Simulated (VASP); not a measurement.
Crystal: Ir.

```
Ir
1.0
    -1.55553    1.55553    1.55553
     1.55553   -1.55553    1.55553
     1.55553    1.55553   -1.55553
Ir
1
Direct
  0.00000 0.00000 0.00000
```

This isn't the form of Ir at room conditions, which is fcc.

Base run:

```yaml
Program: VASP 6.6.1
Functional: r2SCAN
Potentials_or_basis: VASP PAW PBE potentials, release 64 (Ir)
Cutoff: 550 eV
k_mesh: 18 × 18 × 18
Occupations: gaussian, width 0.05 eV
Spin: no spin polarisation
```

Its results: band gap on the k mesh zero (an odd number of electrons rules out a gap without spin polarisation); pressure -5.1 GPa.

Q: The run is repeated on the same cell with these changes: functional from r2SCAN to PBE; cutoff from 550 eV to 500 eV; k mesh from 18 × 18 × 18 to 10 × 10 × 10. What comes out?

A: Band gap on the k mesh zero (an odd number of electrons rules out a gap without spin polarisation); pressure 0.1 GPa.

Several settings changed at once.

Caveats: spin-orbit coupling is left out, which moves the levels of the heavy elements; the cell stands under tension (at least some runs); the PAW data sets were made with another functional, which shifts forces and pressure a little (at least some runs).

Wall times: PBE single point, 3.7 s; r2SCAN single point, 62 s. They ran on one MPI rank of Intel Xeon 8481C. Launch command: `mpirun -np 1 vasp_std > vasp.out`. The times give a sense of scale, and aren't a controlled comparison. The hosts were shared, so the times are rough.
